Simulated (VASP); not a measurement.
# Ge in VASP: single point with PBE

Aim: the single point of Ge with PBE.

Program: VASP 6.6.1. These are calculated values, not measurements. Logs are shortened: lines on timing, memory, paths and dates and some standing lists are left out, and cuts for length are marked.

## Step 1: The cell of the first run

The cell holds a molecule in a box, 1 atom: a = 15.000 Å, b = 15.500 Å, c = 16.000 Å, α = 90.00°, β = 90.00°, γ = 90.00°.

## Step 2: Single point, PBE, collinear spin

Contents of INCAR:

```
PREC     = Accurate       # precision mode
ENCUT    = 520            # plane-wave cutoff, eV
EDIFF    = 1E-6           # SCF threshold, eV
ISMEAR   = 0              # smearing method
SIGMA    = 0.005          # smearing width, eV
LREAL    = F              # projectors in reciprocal space
LASPH    = T              # aspherical terms in the spheres
NELM     = 150            # most SCF steps
ALGO     = Normal         # electronic algorithm
ISIF     = 2              # what is computed and relaxed
LWAVE    = F              # write WAVECAR
LCHARG   = F              # write CHGCAR
ISPIN    = 2              # spin polarisation
MAGMOM   = 2              # initial moments
LORBIT   = 11             # projections on sites
GGA      = PE             # functional
NBANDS   = 17             # bands
ISYM     = 0
```

Contents of KPOINTS:

```
regular mesh
0
Gamma
  1 1 1
```

Contents of POSCAR:

```
Ge
1.0
   15.0000000000      0.0000000000      0.0000000000
    0.0000000000     15.5000000000      0.0000000000
    0.0000000000      0.0000000000     16.0000000000
Ge
1
Direct
    0.5000000000      0.5000000000      0.5000000000
```

Potentials or basis: VASP PAW PBE potentials, release 64 (Ge_d).

Started as:

```sh
$ cat potpaw_PBE.64/Ge_d/POTCAR > POTCAR
$ mpirun -np 1 vasp_gam > vasp.out
```

OUTCAR:

```text
PREC = Accurate
   ENCUT = 520
   EDIFF = 1E-6
   ISMEAR = 0
   LREAL = F
   LASPH = T
   NELM = 150
   ISIF = 2
   ISPIN = 2
   LORBIT = 11
   GGA = PE
   ISYM = 0

 ion  position               nearest neighbor table
   1  0.500  0.500  0.500-

IMPORTANT INFORMATION: All symmetrisations will be switched off!
NOSYMM: (Re-)initialisation of all symmetry stuff for point group C_1.

----------------------------------------------------------------------------------------

                                     Primitive cell

  volume of cell :    3720.0000

  direct lattice vectors                    reciprocal lattice vectors
    15.000000000  0.000000000  0.000000000     0.066666667  0.000000000  0.000000000
     0.000000000 15.500000000  0.000000000     0.000000000  0.064516129  0.000000000
     0.000000000  0.000000000 16.000000000     0.000000000  0.000000000  0.062500000

  length of vectors
    15.000000000 15.500000000 16.000000000     0.066666667  0.064516129  0.062500000

  position of ions in fractional coordinates (direct lattice)
     0.500000000  0.500000000  0.500000000

  ion indices of the primitive-cell ions
   primitive index   ion index
                 1           1

----------------------------------------------------------------------------------------

 KPOINTS: regular mesh

Automatic generation of k-mesh.
 Grid dimensions read from file:
 generate k-points for:    1    1    1

 Generating k-lattice:

  Cartesian coordinates                     Fractional coordinates (reciprocal lattice)
     0.066666667  0.000000000  0.000000000     1.000000000  0.000000000  0.000000000
     0.000000000  0.064516129  0.000000000     0.000000000  1.000000000  0.000000000
     0.000000000  0.000000000  0.062500000     0.000000000  0.000000000  1.000000000

  Length of vectors
     0.066666667  0.064516129  0.062500000

  Shift w.r.t. Gamma in fractional coordinates (k-lattice)
     0.000000000  0.000000000  0.000000000

 Subroutine IBZKPT returns following result:
 ===========================================

 Found      1 irreducible k-points:

 Following reciprocal coordinates:
            Coordinates               Weight
  0.000000  0.000000  0.000000      1.000000
   k-points           NKPTS =      1   k-points in BZ     NKDIM =      1   number of bands    NBANDS=     17
   number of dos      NEDOS =    301   number of ions     NIONS =      1
   total plane-waves  NPLWV = ******
   dimension x,y,z NGX =   112 NGY =  120 NGZ =  120
   dimension x,y,z NGXF=   224 NGYF=  240 NGZF=  240
   ions per type =               1
   NGX,Y,Z   is equivalent  to a cutoff of  12.41, 12.87, 12.47 a.u.
   NGXF,Y,Z  is equivalent  to a cutoff of  24.83, 25.74, 24.94 a.u.
 SYSTEM =  unknown system
   PREC   = accura    normal or accurate (medium, high low for compatibility)
   ISTART =      0    job   : 0-new  1-cont  2-samecut
   ICHARG =      2    charge: 1-file 2-atom 10-const
   ISPIN  =      2    spin polarized calculation?
   LNONCOLLINEAR =      F non collinear calculations
   LSORBIT =      F    spin-orbit coupling
   LASPH  =      T    aspherical Exc in radial PAW
   ENCUT  =  520.0 eV  38.22 Ry    6.18 a.u.  27.89 28.82 29.75*2*pi/ulx,y,z
   NELM   =    150;   NELMIN=  2; NELMDL= -5     # of ELM steps
   EDIFF  = 0.1E-05   stopping-criterion for ELM
   LREAL  =      F    real-space projection
   EDIFFG = 0.1E-04   stopping-criterion for IOM
   NSW    =      0    number of steps for IOM
   IBRION =     -1    ionic relax: 0-MD 1-quasi-New 2-CG
   NFREE  =      0    steps in history (QN), initial steepest desc. (CG)
   ISIF   =      2    stress and relaxation
   ISYM   =      0    0-nonsym 1-usesym 2-fastsym
   POTIM  = 0.5000    time-step for ionic-motion
   TEBEG  =    0.0;   TEEND  =   0.0 temperature during run
   PSTRESS=    0.0 pullay stress
   NELECT =      14.0000    total number of electrons
   NUPDOWN=      -1.0000    fix difference up-down
   EMIN   =  10.00;   EMAX   =-10.00  energy-range for DOS
   EFERMI =   0.00;   METHOD = LEGACY
   ISMEAR =     0;   SIGMA  =   0.01  broadening in eV -4-tet -1-fermi 0-gaus
   EFERMI_NEDOS =   21; number of points for ismear=-14 and -15
   IALGO  =     38    algorithm
   IMIX   =      4    mixing-type and parameters
     AMIX     =   0.40;   BMIX     =  1.00
     AMIX_MAG =   1.60;   BMIX_MAG =  1.00
  volume/ion in A,a.u.               =    3720.00     25103.80
  Fermi-wavevector in a.u.,A,eV,Ry     =   0.254646  0.481211  0.882263  0.064844
  Thomas-Fermi vector in A             =   1.076024
   LORBIT       =     11    0 simple, 1 ext, 2 COOP (PROOUT), +10 PAW based schemes
   GGA     = PE    functional components
   LHFCALC =     F    Hartree Fock is set to
   AEXX    =    0.0000 exact exchange contribution
   IVDW    =     0    specifies the selected vdW correction
   LEPSILON=     F    determine dielectric tensor
   LRPA    =     F    only Hartree local field effects (RPA)
 spin polarized calculation
 Gauss-broadening in eV      SIGMA  =   0.01
  energy-cutoff  :      520.00
  volume of cell :     3720.00
 maximum number of plane-waves:     50071
 NGX is ok and might be reduce to   112

 number of electron      13.9999996 magnetization       2.0000000

 Free energy of the ion-electron system (eV)
  ---------------------------------------------------
  ext. energy  EPLUGINS =         0.00000000
  ---------------------------------------------------
  free energy    TOTEN  =        -0.79222096 eV

  energy without entropy =       -0.79222096  energy(sigma->0) =       -0.79222096

 E-fermi :  -4.2741     XC(G=0):  -0.2571

 val. band max:       -4.3215917993   @ k =   0.0000   0.0000   0.0000
 cond. band min:      -4.1778999556   @ k =   0.0000   0.0000   0.0000
 fundamental gap:      0.1436918437
 Fermi energy:        -4.2741333393

 spin component 1

 k-point     1 :       0.0000    0.0000    0.0000
  band No.  band energies     occupation
      1     -29.2465      1.00000
      2     -29.1791      1.00000
      3     -29.1791      1.00000
      4     -28.9514      1.00000
      5     -28.9514      1.00000
      6     -12.0995      1.00000
      7      -4.3219      1.00000
      8      -4.3216      1.00000
      9      -4.1779      0.00000
     10      -0.5356      0.00000
     11       0.2608      0.00000
     12       0.3176      0.00000
     13       0.3496      0.00000
     14       0.4207      0.00000
     15       0.4714      0.00000
     16       0.4900      0.00000
     17       0.7957      0.00000
 Fermi energy:        -4.2741333393

 spin component 2

 k-point     1 :       0.0000    0.0000    0.0000
  band No.  band energies     occupation
      1     -29.1721      1.00000
      2     -29.0612      1.00000
      3     -29.0612      1.00000
      4     -28.7420      1.00000
      5     -28.7420      1.00000
      6     -10.7309      1.00000
      7      -3.4364      0.00000
      8      -2.5487      0.00000
      9      -2.5482      0.00000
     10      -0.0317      0.00000
     11       0.5036      0.00000
     12       0.6365      0.00000
     13       0.6441      0.00000
     14       0.6472      0.00000
     15       0.6770      0.00000
     16       0.7107      0.00000
     17       1.1767      0.00000

------------------------ aborting loop because EDIFF is reached ----------------------------------------

  FORCE on cell =-STRESS in cart. coord.  units (eV):
  Direction    XX          YY          ZZ          XY          YZ          ZX
  --------------------------------------------------------------------------------------
  -------------------------------------------------------------------------------------
  Total       -0.0087359     -0.0022308     -0.0048564     -0.0001504     -0.0017154     -0.0011681
  in kB       -0.0037625     -0.0009608     -0.0020916     -0.0000648     -0.0007388     -0.0005031
  external PRESSURE =      -0.0022716 kB  Pullay stress =       0.0000000 kB

 VOLUME and BASIS-vectors are now :
 -----------------------------------------------------------------------------
  energy-cutoff  :      520.00
  volume of cell :     3720.00
      direct lattice vectors                 reciprocal lattice vectors
    15.000000000  0.000000000  0.000000000     0.066666667  0.000000000  0.000000000
     0.000000000 15.500000000  0.000000000     0.000000000  0.064516129  0.000000000
     0.000000000  0.000000000 16.000000000     0.000000000  0.000000000  0.062500000

 POSITION                                       TOTAL-FORCE (eV/Angst)
 -----------------------------------------------------------------------------------
      7.50000      7.75000      8.00000         0.000000     -0.000001     -0.000001
 -----------------------------------------------------------------------------------
    total drift:                                0.000000     -0.000001     -0.000001

  FREE ENERGIE OF THE ION-ELECTRON SYSTEM (eV)
  ---------------------------------------------------
  free  energy   TOTEN  =        -0.7922209620 eV

  energy  without entropy=       -0.7922209620  energy(sigma->0) =       -0.79222096

 total charge

# of ion       s       p       d       tot
------------------------------------------
    1        1.310   0.755   9.956  12.022

 magnetization (x)

# of ion       s       p       d       tot
------------------------------------------
    1        0.003   0.755  -0.001   0.758
```

Wall time 5.8 min (1 thread of AMD EPYC 9R45 (Zen 5), shared host); peak memory 3.4 GiB.

What came out:

```
Free energy                                           : -0.7922 eV
Gap between the frontier levels                       : 0.14 eV
Net moment                                            : 2.00 μB per cell
Site moments                                          : Ge +0.76 μB
Valence electrons inside the program's atomic spheres : Ge 12.02
```
